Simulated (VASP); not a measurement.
# Pd (Fm-3m) in VASP: single point with PBE0

Aim: the single point of Pd with PBE0.

Everything below comes from runs of VASP 6.6.1. Logs are shortened: lines on timing, memory, paths and dates and some standing lists are left out, and cuts for length are marked.

## Step 1: The cell of the first run

It takes space group Fm-3m (No. 225, cubic). The conventional cell has a = 3.893 Å, b = 3.893 Å, c = 3.893 Å, α = 90.00°, β = 90.00°, γ = 90.00°. Pd (site symmetry m-3m) has 12 Pd at 2.75 Å within 3.6 Å.

## Step 2: Single point, PBE0

File POSCAR:

```
Pd
1.0
    0.0000000000      1.9465000000      1.9465000000
    1.9465000000      0.0000000000      1.9465000000
    1.9465000000      1.9465000000      0.0000000000
Pd
1
Direct
    0.0000000000      0.0000000000      0.0000000000
```

File INCAR.step1:

```
PREC = Accurate ; ENCUT = 400
EDIFF = 1E-5 ; ISMEAR = -1
SIGMA = 0.05 ; LREAL = F
LASPH = T ; NELM = 120
ALGO = Normal ; ISIF = 2
LWAVE = T ; LCHARG = F
NBANDS = 11 ; GGA = PE
GGA_COMPAT = F
```

File INCAR.step2:

```
PREC = Accurate ; ENCUT = 400
EDIFF = 1E-6 ; ISMEAR = -1
SIGMA = 0.05 ; LREAL = F
LASPH = T ; NELM = 120
ALGO = Normal ; ISIF = 2
LWAVE = F ; LCHARG = F
GGA = PE ; LHFCALC = T
AEXX = 0.25 ; PRECFOCK = Normal
NBANDS = 11 ; ISTART = 1
GGA_COMPAT = F
```

File KPOINTS:

```
Automatic mesh
0
Gamma
  6 6 6
```

Potentials or basis: VASP PAW PBE potentials, release 64 (Pd).

Started as:

```sh
cat potpaw_PBE.64/Pd/POTCAR > POTCAR
cp INCAR.step1 INCAR
mpirun -np 1 vasp_std > vasp.out
cp INCAR.step2 INCAR
mpirun -np 1 vasp_std > vasp.out
```

OUTCAR:

```text
PREC = Accurate
   ENCUT = 400
   EDIFF = 1E-6
   ISMEAR = -1
   LREAL = F
   LASPH = T
   NELM = 120
   ISIF = 2
   GGA = PE
   LHFCALC = T
   AEXX = 0.25
   PRECFOCK = Normal
   ISTART = 1

 ion  position               nearest neighbor table
   1  0.000  0.000  0.000-

  LATTYP: Found a face centered cubic cell.
 ALAT       =     3.8930000000

  Lattice vectors:

 A1 = (   0.0000000000,   1.9465000000,   1.9465000000)
 A2 = (   1.9465000000,   0.0000000000,   1.9465000000)
 A3 = (   1.9465000000,   1.9465000000,   0.0000000000)

Analysis of symmetry for initial positions (statically):
=====================================================================
 Subroutine PRICEL returns:
 Original cell was already a primitive cell.

 Routine SETGRP: Setting up the symmetry group for a
 face centered cubic supercell.

 Subroutine GETGRP returns: Found 48 space group operations
 (whereof 48 operations were pure point group operations)
 out of a pool of 48 trial point group operations.

The static configuration has the point symmetry O_h .

Analysis of symmetry for dynamics (positions and initial velocities):
=====================================================================
 Subroutine PRICEL returns:
 Original cell was already a primitive cell.

 Routine SETGRP: Setting up the symmetry group for a
 face centered cubic supercell.

 Subroutine GETGRP returns: Found 48 space group operations
 (whereof 48 operations were pure point group operations)
 out of a pool of 48 trial point group operations.

The dynamic configuration has the point symmetry O_h .

 Subroutine INISYM returns: Found 48 space group operations
 (whereof 48 operations are pure point group operations),
 and found     1 'primitive' translations

----------------------------------------------------------------------------------------

                                     Primitive cell

  volume of cell :      14.7500

  direct lattice vectors                    reciprocal lattice vectors
     0.000000000  1.946500000  1.946500000    -0.256871307  0.256871307  0.256871307
     1.946500000  0.000000000  1.946500000     0.256871307 -0.256871307  0.256871307
     1.946500000  1.946500000  0.000000000     0.256871307  0.256871307 -0.256871307

  length of vectors
     2.752766699  2.752766699  2.752766699     0.444914156  0.444914156  0.444914156
[... 82 lines left out ...]
   NUPDOWN=      -1.0000    fix difference up-down
   EMIN   =  10.00;   EMAX   =-10.00  energy-range for DOS
   EFERMI =   0.00;   METHOD = LEGACY
   ISMEAR =    -1;   SIGMA  =   0.05  broadening in eV -4-tet -1-fermi 0-gaus
   EFERMI_NEDOS =   21; number of points for ismear=-14 and -15
   IALGO  =     38    algorithm
   IMIX   =      1    mixing-type and parameters
     AMIX     =   0.40;   BMIX     =  1.00
     AMIX_MAG =   1.60;   BMIX_MAG =  1.00
  volume/ion in A,a.u.               =      14.75        99.54
  Fermi-wavevector in a.u.,A,eV,Ry     =   1.438171  2.717748 28.141404  2.068335
  Thomas-Fermi vector in A             =   2.557167
   LORBIT       =      0    0 simple, 1 ext, 2 COOP (PROOUT), +10 PAW based schemes
   GGA     = PE    functional components
   LHFCALC =     T    Hartree Fock is set to
   PRECFOCK=normal    Normal, Fast or Accurate (Low or Medium for compatibility)
   ENCUT4O =  -1.0   cutoff for four orbital integrals eV
   NKREDX  =     1    reduce k-point grid by
   NKREDY  =     1    reduce k-point grid by
   NKREDZ  =     1    reduce k-point grid by
   AEXX    =    0.2500 exact exchange contribution
   HFSCREEN=    0.0000 screening length (either q_TF or 0.3 A-1)
   HFSCREENC=   0.0000 screening length for correlation (either q_TF or 0.3 A-1)
   ENCUTFOCK=  -1.0 apply spherical cutoff to Coloumb kernel
   IVDW    =     0    specifies the selected vdW correction
   LEPSILON=     F    determine dielectric tensor
   LRPA    =     F    only Hartree local field effects (RPA)
 non-spin polarized calculation
  energy-cutoff  :      400.00
  volume of cell :       14.75
 maximum number of plane-waves:       283
 NGX is ok and might be reduce to    18

 number of electron       9.9999996 magnetization

 Free energy of the ion-electron system (eV)
  ---------------------------------------------------
  ext. energy  EPLUGINS =         0.00000000
  ---------------------------------------------------
  free energy    TOTEN  =        -6.50377455 eV

  energy without entropy =       -6.50172324  energy(sigma->0) =       -6.50274889

 E-fermi :   8.9649     XC(G=0): -10.3272

 val. band max:        8.6764822821   @ k =   0.3333   0.3333   0.0000
 cond. band min:       9.1211269406   @ k =   0.5000   0.1667   0.0000
 fundamental gap:      0.4446446585
 Fermi energy:         8.9648865419

 k-point     1 :       0.0000    0.0000    0.0000
  band No.  band energies     occupation
      1       1.0902      2.00000
      2       5.1967      2.00000
      3       5.1967      2.00000
      4       5.1967      2.00000
      5       6.7377      2.00000
      6       6.7377      2.00000
      7      28.2274      0.00000
      8      33.2143      0.00000
      9      33.2143      0.00000
     10      33.2143      0.00000
     11      38.3374      0.00000
[... 197 lines left out ...]
 k-point    16 :      -0.3333    0.5000    0.1667
  band No.  band energies     occupation
      1       3.1747      2.00000
      2       3.6511      2.00000
      3       6.2508      2.00000
      4       7.1968      2.00000
      5       9.6236      0.00000
      6      17.2377      0.00000
      7      21.5212      0.00000
      8      21.9218      0.00000
      9      22.7482      0.00000
     10      34.9517      0.00000
     11      37.7297      0.00000

------------------------ aborting loop because EDIFF is reached ----------------------------------------

  FORCE on cell =-STRESS in cart. coord.  units (eV):
  Direction    XX          YY          ZZ          XY          YZ          ZX
  --------------------------------------------------------------------------------------
  -------------------------------------------------------------------------------------
  Total       -0.0945662     -0.0945662     -0.0945662     -0.0000000      0.0000000      0.0000000
  in kB      -10.2719604    -10.2719604    -10.2719604     -0.0000000      0.0000000      0.0000000
  external PRESSURE =     -10.2719604 kB  Pullay stress =       0.0000000 kB

 VOLUME and BASIS-vectors are now :
 -----------------------------------------------------------------------------
  energy-cutoff  :      400.00
  volume of cell :       14.75
      direct lattice vectors                 reciprocal lattice vectors
     0.000000000  1.946500000  1.946500000    -0.256871307  0.256871307  0.256871307
     1.946500000  0.000000000  1.946500000     0.256871307 -0.256871307  0.256871307
     1.946500000  1.946500000  0.000000000     0.256871307  0.256871307 -0.256871307

 POSITION                                       TOTAL-FORCE (eV/Angst)
 -----------------------------------------------------------------------------------
      0.00000      0.00000      0.00000         0.000000      0.000000      0.000000
 -----------------------------------------------------------------------------------
    total drift:                                0.000000     -0.000000      0.000000

  FREE ENERGIE OF THE ION-ELECTRON SYSTEM (eV)
  ---------------------------------------------------
  free  energy   TOTEN  =        -6.5037745474 eV

  energy  without entropy=       -6.5017232389  energy(sigma->0) =       -6.50274889
```

OUTCAR.step1:

```text
PREC = Accurate
   ENCUT = 400
   EDIFF = 1E-5
   ISMEAR = -1
   LREAL = F
[... 431 lines left out ...]

 POSITION                                       TOTAL-FORCE (eV/Angst)
 -----------------------------------------------------------------------------------
      0.00000      0.00000      0.00000        -0.000000     -0.000000     -0.000000
 -----------------------------------------------------------------------------------
    total drift:                                0.000000     -0.000000      0.000000

  FREE ENERGIE OF THE ION-ELECTRON SYSTEM (eV)
  ---------------------------------------------------
  free  energy   TOTEN  =        -5.2243197094 eV

  energy  without entropy=       -5.2055480181  energy(sigma->0) =       -5.21493386
```

OSZICAR.step1:

```text
N       E                     dE             d eps       ncg     rms          rms(c)
DAV:   1     0.340355297974E+02    0.34036E+02   -0.44596E+03   352   0.682E+02
DAV:   2    -0.505803098980E+01   -0.39094E+02   -0.38180E+02   417   0.158E+02
DAV:   3    -0.553704676409E+01   -0.47902E+00   -0.47451E+00   418   0.187E+01
DAV:   4    -0.553958398323E+01   -0.25372E-02   -0.25370E-02   432   0.147E+00
DAV:   5    -0.553961298894E+01   -0.29006E-04   -0.29007E-04   453   0.135E-01    0.768E+00
DAV:   6    -0.524297912109E+01    0.29663E+00   -0.10699E+00   424   0.879E+00    0.369E+00
DAV:   7    -0.522836655462E+01    0.14613E-01   -0.32733E-02   472   0.139E+00    0.186E+00
DAV:   8    -0.522434266656E+01    0.40239E-02   -0.13897E-03   444   0.309E-01    0.151E-01
DAV:   9    -0.522431418951E+01    0.28477E-04   -0.43264E-05   426   0.594E-02    0.226E-02
DAV:  10    -0.522431970935E+01   -0.55198E-05   -0.26138E-06   301   0.138E-02
   1 F= -.52243197E+01 E0= -.52149339E+01  d E =-.187717E-01
```

It took 4.4 min on 1 thread of AMD EPYC 7R13 (Zen 3), shared host; peak memory 0.09 GiB.

What came out:

* Free energy: -6.5038 eV
* Pressure: -1.0 GPa
* Band gap on the k mesh: zero (bands 5 and 6 overlap by 2.98 eV)

Levels at points of the mesh, in eV from the Fermi level:
```csv
k point,band 3,band 4,band 5,band 6,band 7,band 8
"(0.00, 0.00, 0.00)",-3.77,-3.77,-2.23,-2.23,19.26,24.25
"(0.50, 0.00, 0.00)",-3.91,-0.48,-0.48,2.03,9.15,18.56
"(0.50, 0.50, 0.00)",-0.82,0.73,0.73,4.64,12.74,15.24
```

Caveat: the k points lie up to 0.47 Å⁻¹ apart, too coarse for converged energies and pressures of a metal; the PAW data sets were made with another functional, which shifts forces and pressure a little.

The gap in the log of VASP goes by the Fermi energy; the results here count the filled bands.